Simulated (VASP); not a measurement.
The system is Cr.

```
CELL_PARAMETERS angstrom
2.88128 0.00000 0.00000
-1.44064 2.49526 0.00000
0.00000 0.00000 7.84738
ATOMIC_POSITIONS crystal
Cr 0.00000 0.00000 0.25000
Cr 0.00000 0.00000 0.75000
Cr 0.33333 0.66667 0.75000
Cr 0.66667 0.33333 0.25000
```

```yaml
Program: VASP 6.6.1
Task: relaxation of cell and atoms
Functional: PBE
Potentials_or_basis: VASP PAW PBE potentials, release 64 (Cr_pv)
Cutoff: 600 eV
k_mesh: 6 × 6 × 2
Occupations: gaussian, width 0.1 eV
Spin: no spin polarisation
```

At the start: pressure 141.3 GPa; volume 14.10 Å³/atom.

Q: Where does the relaxation end?

A: Over 20 steps the energy falls by 4960.4 meV/atom and the volume is 13.84 Å³/atom (-1.9 %); space group P6_3/mmc (No. 194, to 0.05 Å).

Step by step:
```csv
step,energy change (eV),largest force (eV/Å),pressure (GPa),volume (Å³)
1,0.0000,0.0000,141.32,56.42
2,16.3987,0.0000,-60.11,195.82
3,-11.0626,0.0000,-18.91,113.54
4,-12.8456,0.0000,-17.48,103.70
5,-13.5704,0.0000,5.99,78.47
6,-13.9400,0.0000,-10.34,89.72
7,-13.9962,0.0000,-7.62,86.96
8,-13.9976,0.0000,-6.93,86.29
9,-15.2913,0.0000,-9.47,77.45
10,-17.5922,0.0000,-9.48,65.47
11,-14.8840,0.0000,105.06,40.95
12,-14.6724,0.0000,8.31,60.18
13,-18.6178,0.0000,22.58,50.62
14,-19.5248,0.0000,12.01,52.43
15,-19.5383,0.0000,15.61,51.59
16,-19.4688,0.0000,9.05,52.96
17,-19.7370,0.0000,11.30,52.24
18,-19.7423,0.0000,10.44,52.39
19,-19.8370,0.0000,-1.91,56.03
20,-19.8415,0.0000,0.02,55.35
```

Final structure:
```xyz
4
Lattice="3.7969 0.0000 0.0000 -1.8985 3.2883 0.0000 0.0000 0.0000 4.4330" Properties=species:S:1:pos:R:3 pbc="T T T"
Cr    0.0000    0.0000    1.1082
Cr    0.0000    0.0000    3.3247
Cr    0.0000    2.1922    3.3247
Cr    1.8985    1.0961    1.1082
```

Caveat: the k points lie up to 0.71 Å⁻¹ apart in the final cell; the run has no spin polarisation.

Run time: the PBE cell relaxation behind this (4 atoms in its input) took 20 min of wall time on one MPI rank of Intel Xeon Platinum 8259CL (Skylake/Cascade Lake). The command was `mpirun -np 1 vasp_std > vasp.out`. The host was shared with other jobs, which can slow a run.
